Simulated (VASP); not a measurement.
# Al3Pt (P1) in VASP: relaxation of cell and atoms with PBE

Aim: the relaxation of cell and atoms of Al3Pt with PBE.

All numbers are computed with VASP 6.6.1; they aren't measurements. Logs are shortened: lines on timing, memory, paths and dates and some standing lists are left out, and cuts for length are marked.

## (1) The cell of the first run

The typed cell holds 8 atoms: a = 4.116 Å, b = 4.055 Å, c = 10.054 Å, α = 91.73°, β = 89.73°, γ = 119.99°.

## (2) Relaxation of cell and atoms, PBE

INCAR

```
SYSTEM = Al3Pt
PREC = Accurate ; ENCUT = 600
EDIFF = 1E-7 ; ISMEAR = 0
SIGMA = 0.2 ; LREAL = .False.
LASPH = .True. ; NELM = 100
ALGO = Fast ; ISIF = 3
LWAVE = .False. ; LCHARG = .False.
GGA = PE ; IBRION = 2
NSW = 80 ; EDIFFG = -0.025
```

KPOINTS

```
Automatic mesh
0
Gamma
  6 6 2
  0 0 0
```

POSCAR

```
Al3Pt
1.0
    4.1155242831      0.0181002360      0.0099941571
   -2.0420868774      3.5028735830     -0.0617465023
    0.0242750856     -0.1591642113     10.0532020049
Al Pt
6 2
Direct
    0.3440030235      0.6605788520      0.1700572034
    0.3417943878      0.6608757810      0.6549821452
    0.6571230943      0.3254570535      0.3357382023
    0.6727921735      0.3322950370      0.8459323543
   -0.0124105138      0.0195113495     -0.0067920009
   -0.0100150645      0.0043584773      0.5077106790
    0.0089390297     -0.0025973279      0.2539481888
    0.9977738694     -0.0004792224      0.7384232278
```

Potentials or basis: VASP PAW PBE potentials, release 64 (Al, Pt).

On the command line:

```console
$ cat potpaw_PBE.64/Al/POTCAR potpaw_PBE.64/Pt/POTCAR > POTCAR
$ mpirun -np 1 vasp_std > vasp.out
```

OUTCAR:

```text
SYSTEM = Al3Pt
   PREC = Accurate
   ENCUT = 600
   EDIFF = 1E-7
   ISMEAR = 0
   LREAL = .False.
   LASPH = .True.
   NELM = 100
   ISIF = 3
   GGA = PE
   IBRION = 2
   NSW = 80
   EDIFFG = -0.025

 ion  position               nearest neighbor table
   1  0.344  0.661  0.170-   7 2.50   7 2.51   7 2.51   3 2.83   5 2.83   3 2.86   5 2.92   3 2.98
                             5 3.12
   2  0.342  0.661  0.655-   8 2.47   8 2.50   8 2.54   6 2.70   6 2.76   6 2.90   4 2.99   4 3.05
                             4 3.08
   3  0.657  0.325  0.336-   7 2.44   7 2.53   7 2.53   1 2.83   1 2.86   6 2.90   6 2.92   6 2.96
                             1 2.98
   4  0.673  0.332  0.846-   8 2.55   8 2.61   8 2.63   5 2.69   5 2.79   5 2.87   2 2.99   2 3.05
                             2 3.08
   5  0.988  0.020  0.993-   8 2.56   7 2.63   4 2.69   4 2.79   1 2.83   4 2.87   1 2.92   1 3.12

   6  0.990  0.004  0.508-   8 2.32   7 2.55   2 2.70   2 2.76   2 2.90   3 2.90   3 2.92   3 2.96

   7  0.009  0.997  0.254-   3 2.44   1 2.50   1 2.51   1 2.51   3 2.53   3 2.53   6 2.55   5 2.63

   8  0.998  1.000  0.738-   6 2.32   2 2.47   2 2.50   2 2.54   4 2.55   5 2.56   4 2.61   4 2.63

  LATTYP: Found a triclinic cell.
 ALAT       =     4.0551269751
 B/A-ratio  =     1.0149068687
 C/A-ratio  =     2.4794516303
 COS(alpha) =     0.0047727636
 COS(beta)  =     0.0301149520
 COS(gamma) =     0.4998130719

  Lattice vectors:

 A1 = (   2.0420868774,  -3.5028735830,   0.0617465023)
 A2 = (   4.1155242831,   0.0181002360,   0.0099941571)
 A3 = (   0.0242750856,  -0.1591642113,  10.0532020049)

Analysis of symmetry for initial positions (statically):
=====================================================================
 Subroutine PRICEL returns:
 Original cell was already a primitive cell.

 Routine SETGRP: Setting up the symmetry group for a
 triclinic supercell.

 Subroutine GETGRP returns: Found  1 space group operations
 (whereof  1 operations were pure point group operations)
 out of a pool of  2 trial point group operations.

The static configuration has the point symmetry C_1 .

Analysis of symmetry for dynamics (positions and initial velocities):
=====================================================================
 Subroutine PRICEL returns:
 Original cell was already a primitive cell.

 Routine SETGRP: Setting up the symmetry group for a
 triclinic supercell.

 Subroutine GETGRP returns: Found  1 space group operations
 (whereof  1 operations were pure point group operations)
 out of a pool of  2 trial point group operations.

The dynamic configuration has the point symmetry C_1 .

 Subroutine INISYM returns: Found  1 space group operations
 (whereof  1 operations are pure point group operations),
 and found     1 'primitive' translations

----------------------------------------------------------------------------------------

                                     Primitive cell

  volume of cell :     145.2621

  direct lattice vectors                    reciprocal lattice vectors
     4.115524283  0.018100236  0.009994157     0.242356878  0.141317065  0.001652149
    -2.042086877  3.502873583 -0.061746502    -0.001263620  0.284822784  0.004512420
     0.024275086 -0.159164211 10.053202005    -0.000248695  0.001608887  0.099496868

  length of vectors
     4.115576220  4.055126975 10.054491189     0.280553201  0.284861329  0.099510186

  position of ions in fractional coordinates (direct lattice)
     0.344003024  0.660578852  0.170057203
     0.341794388  0.660875781  0.654982145
     0.657123094  0.325457054  0.335738202
     0.672792173  0.332295037  0.845932354
     0.987589486  0.019511350  0.993207999
     0.989984935  0.004358477  0.507710679
     0.008939030  0.997402672  0.253948189
     0.997773869  0.999520778  0.738423228

  ion indices of the primitive-cell ions
   primitive index   ion index
                 1           1
                 2           2
                 3           3
                 4           4
                 5           5
                 6           6
                 7           7
                 8           8

----------------------------------------------------------------------------------------

 KPOINTS: Automatic mesh

Automatic generation of k-mesh.
 Grid dimensions read from file:
 generate k-points for:    6    6    2

 Generating k-lattice:

  Cartesian coordinates                     Fractional coordinates (reciprocal lattice)
     0.040392813  0.023552844  0.000275358     0.166666667  0.000000000 -0.000000000
    -0.000210603  0.047470464  0.000752070    -0.000000000  0.166666667  0.000000000
    -0.000124347  0.000804443  0.049748434     0.000000000  0.000000000  0.500000000

  Length of vectors
     0.046758867  0.047476888  0.049755093

  Shift w.r.t. Gamma in fractional coordinates (k-lattice)
     0.000000000  0.000000000  0.000000000

 Subroutine IBZKPT returns following result:
 ===========================================

 Found     40 irreducible k-points:

 Following reciprocal coordinates:
            Coordinates               Weight
  0.000000  0.000000  0.000000      1.000000
  0.166667 -0.000000 -0.000000      2.000000
  0.333333  0.000000 -0.000000      2.000000
  0.500000  0.000000  0.000000      1.000000
  0.000000  0.166667 -0.000000      2.000000
  0.166667  0.166667  0.000000      2.000000
[... 16 lines left out ...]
  0.333333  0.000000  0.500000      2.000000
  0.500000  0.000000  0.500000      1.000000
 [... further k-points ...]
   k-points           NKPTS =     40   k-points in BZ     NKDIM =     40   number of bands    NBANDS=     24
   number of dos      NEDOS =    301   number of ions     NIONS =      8
   total plane-waves  NPLWV =  92160
   dimension x,y,z NGX =    36 NGY =   32 NGZ =   80
   dimension x,y,z NGXF=    72 NGYF=   64 NGZF=  160
   ions per type =               6   2
   NGX,Y,Z   is equivalent  to a cutoff of  14.54, 13.12, 13.23 a.u.
   NGXF,Y,Z  is equivalent  to a cutoff of  29.08, 26.24, 26.46 a.u.
 SYSTEM =  Al3Pt
   PREC   = accura    normal or accurate (medium, high low for compatibility)
   ISTART =      0    job   : 0-new  1-cont  2-samecut
   ICHARG =      2    charge: 1-file 2-atom 10-const
   ISPIN  =      1    spin polarized calculation?
   LNONCOLLINEAR =      F non collinear calculations
   LSORBIT =      F    spin-orbit coupling
   LASPH  =      T    aspherical Exc in radial PAW
   ENCUT  =  600.0 eV  44.10 Ry    6.64 a.u.   8.22  8.10 20.08*2*pi/ulx,y,z
   NELM   =    100;   NELMIN=  2; NELMDL= -5     # of ELM steps
   EDIFF  = 0.1E-06   stopping-criterion for ELM
   LREAL  =      F    real-space projection
   EDIFFG = -.3E-01   stopping-criterion for IOM
   NSW    =     80    number of steps for IOM
   IBRION =      2    ionic relax: 0-MD 1-quasi-New 2-CG
   NFREE  =      1    steps in history (QN), initial steepest desc. (CG)
   ISIF   =      3    stress and relaxation
   ISYM   =      2    0-nonsym 1-usesym 2-fastsym
   POTIM  = 0.5000    time-step for ionic-motion
   TEBEG  =    0.0;   TEEND  =   0.0 temperature during run
   PSTRESS=    0.0 pullay stress
   NELECT =      38.0000    total number of electrons
   NUPDOWN=      -1.0000    fix difference up-down
   EMIN   =  10.00;   EMAX   =-10.00  energy-range for DOS
   EFERMI =   0.00;   METHOD = LEGACY
   ISMEAR =     0;   SIGMA  =   0.20  broadening in eV -4-tet -1-fermi 0-gaus
   EFERMI_NEDOS =   21; number of points for ismear=-14 and -15
   IALGO  =     68    algorithm
   IMIX   =      4    mixing-type and parameters
     AMIX     =   0.40;   BMIX     =  1.00
     AMIX_MAG =   1.60;   BMIX_MAG =  1.00
  volume/ion in A,a.u.               =      18.16       122.53
  Fermi-wavevector in a.u.,A,eV,Ry     =   1.047013  1.978567 14.915189  1.096235
  Thomas-Fermi vector in A             =   2.181875
   LORBIT       =      0    0 simple, 1 ext, 2 COOP (PROOUT), +10 PAW based schemes
   GGA     = PE    functional components
   LHFCALC =     F    Hartree Fock is set to
   AEXX    =    0.0000 exact exchange contribution
   IVDW    =     0    specifies the selected vdW correction
   LEPSILON=     F    determine dielectric tensor
   LRPA    =     F    only Hartree local field effects (RPA)
 conjugate gradient relaxation of ions
 non-spin polarized calculation
 RMM-DIIS sequential band-by-band and
 Gauss-broadening in eV      SIGMA  =   0.20
  energy-cutoff  :      600.00
  volume of cell :      145.26
 maximum number of plane-waves:      4867
 NGX is ok and might be reduce to    36
   NGX = 17   NGY = 17   NGZ = 41

--------------------------------------- Ionic step        1  -------------------------------------------

 number of electron      38.0000000 magnetization

 Free energy of the ion-electron system (eV)
  ---------------------------------------------------
  ext. energy  EPLUGINS =         0.00000000
  ---------------------------------------------------
  free energy    TOTEN  =       -38.57767535 eV

  energy without entropy =      -38.54097903  energy(sigma->0) =      -38.55932719

------------------------ aborting loop because EDIFF is reached ----------------------------------------

  FORCE on cell =-STRESS in cart. coord.  units (eV):
  Direction    XX          YY          ZZ          XY          YZ          ZX
  --------------------------------------------------------------------------------------
  -------------------------------------------------------------------------------------
  Total        4.1035911      5.2061607      2.0017395      0.3265051      1.4987147      0.5083077
  in kB       45.2608133     57.4216736     22.0783101      3.6012084     16.5301669      5.6064112
  external PRESSURE =      41.5869323 kB  Pullay stress =       0.0000000 kB
[... 107 lines left out ...]
  FREE ENERGIE OF THE ION-ELECTRON SYSTEM (eV)
  ---------------------------------------------------
  free  energy   TOTEN  =       -38.8680226630 eV

  energy  without entropy=      -38.8289998640  energy(sigma->0) =      -38.84851126

[... ionic steps 4 to 13 ...]

--------------------------------------- Ionic step       14  -------------------------------------------

 number of electron      38.0000002 magnetization

------------------------ aborting loop because EDIFF is reached ----------------------------------------

  FORCE on cell =-STRESS in cart. coord.  units (eV):
  Direction    XX          YY          ZZ          XY          YZ          ZX
  --------------------------------------------------------------------------------------
  -------------------------------------------------------------------------------------
  Total        0.0130111      0.0255294     -0.0334996     -0.0099074      0.0412814     -0.0124950
  in kB        0.1404928      0.2756638     -0.3617249     -0.1069792      0.4457526     -0.1349195
  external PRESSURE =       0.0181439 kB  Pullay stress =       0.0000000 kB
[... 69 lines left out ...]
  energy  without entropy=      -38.9532553532  energy(sigma->0) =      -38.97211488

--------------------------------------- Ionic step       16  -------------------------------------------

 number of electron      38.0000002 magnetization

 Free energy of the ion-electron system (eV)
  ---------------------------------------------------
  ext. energy  EPLUGINS =         0.00000000
  ---------------------------------------------------
  free energy    TOTEN  =       -38.99132926 eV

  energy without entropy =      -38.95356766  energy(sigma->0) =      -38.97244846

 E-fermi :   6.9445     XC(G=0): -10.1994

 val. band max:        6.8553101643   @ k =   0.0000   0.3333   0.5000
 cond. band min:       7.1055840865   @ k =   0.5000   0.5000  -0.0000
 fundamental gap:      0.2502739222
 Fermi energy:         6.9444856242

 k-point     1 :       0.0000    0.0000    0.0000
  band No.  band energies     occupation
      1      -3.0033      2.00000
      2      -2.0168      2.00000
      3      -0.7048      2.00000
      4       0.8486      2.00000
      5       2.0131      2.00000
      6       2.0989      2.00000
[... 637 lines left out ...]
     23       9.8798      0.00000
     24       9.8905      0.00000

 [... further k-points ...]
[... 5 lines left out ...]
  --------------------------------------------------------------------------------------
  -------------------------------------------------------------------------------------
  Total        0.0211416      0.0278340     -0.0339705     -0.0032836      0.0222685     -0.0156298
  in kB        0.2283395      0.3006211     -0.3668982     -0.0354642      0.2405109     -0.1688098
  external PRESSURE =       0.0540208 kB  Pullay stress =       0.0000000 kB
[... 23 lines left out ...]
  FREE ENERGIE OF THE ION-ELECTRON SYSTEM (eV)
  ---------------------------------------------------
  free  energy   TOTEN  =       -38.9913292603 eV

  energy  without entropy=      -38.9535676580  energy(sigma->0) =      -38.97244846

 reached required accuracy - stopping structural energy minimisation
```

Wall time 24 min (1 thread of Intel Xeon Platinum 8259CL at 2.50GHz (Skylake/Cascade Lake), shared host); peak memory 0.41 GiB.

Results:

```
Free energy                           : -38.9913 eV
Relaxed volume                        : 18.54 Å³/atom
Relaxed cell                          : a = 4.136 Å, b = 4.135 Å, c = 10.009 Å, α = 90.06°, β = 89.95°, γ = 119.95°
Space group after relaxing (to 0.1 Å) : P-3m1 (No. 164)
Energy gained by relaxing             : 51.7 meV/atom
Ionic steps                           : 16
Pressure after relaxing               : 0.0 GPa
Largest force after relaxing          : 0.018 eV/Å
Band gap on the k mesh                : zero (bands 19 and 20 overlap by 3.20 eV)
```

Forces on the atoms (eV/Å):
```
Al  -0.015  0.005  0.008
Al   0.007 -0.004 -0.005
Al   0.003  0.001 -0.008
Al   0.005 -0.006  0.015
Al   0.008 -0.008 -0.009
Al  -0.008  0.007  0.011
Pt   0.001  0.006 -0.003
Pt  -0.002 -0.001 -0.010
```

Step by step:
```
step  energy change (eV)  largest force (eV/Å)  pressure (GPa)  volume (Å³)
   1              0.0000                2.0634            4.16       145.26
   2             -0.2609                0.4783           -4.04       155.37
   3             -0.2903                0.5443           -2.30       152.68
   4             -0.3706                0.3188            0.28       148.79
   5             -0.3710                0.3203            0.48       148.53
   6             -0.3890                0.2469            0.09       148.87
   7             -0.3916                0.2665           -0.09       149.06
   8             -0.4011                0.1648           -0.12       148.94
   9             -0.4075                0.1248           -0.14       148.74
  10             -0.4115                0.0775            0.24       148.17
  11             -0.4115                0.0779            0.24       148.17
  12             -0.4124                0.0424           -0.28       148.80
  13             -0.4125                0.0406           -0.15       148.64
  14             -0.4133                0.0421            0.00       148.38
  15             -0.4133                0.0469            0.04       148.32
  16             -0.4137                0.0180            0.01       148.34
```

Final structure:
```
Al Pt
1.0
     4.13619    0.00247    0.00180
    -2.06664    3.58184   -0.00177
     0.00408   -0.00492   10.00948
Al Pt
6 2
Direct
  0.33416 0.66556 0.15708
  0.33326 0.66727 0.65728
  0.66655 0.33249 0.34300
  0.66609 0.33470 0.84241
  0.99972 0.00100 0.00008
  0.00024 0.99915 0.49999
  0.00021 0.99889 0.25006
  0.99976 0.00094 0.75009
```

Caveat: spin-orbit coupling is left out, which moves the levels of the heavy elements.

The gap in the log of VASP goes by the Fermi energy; the results here count the filled bands.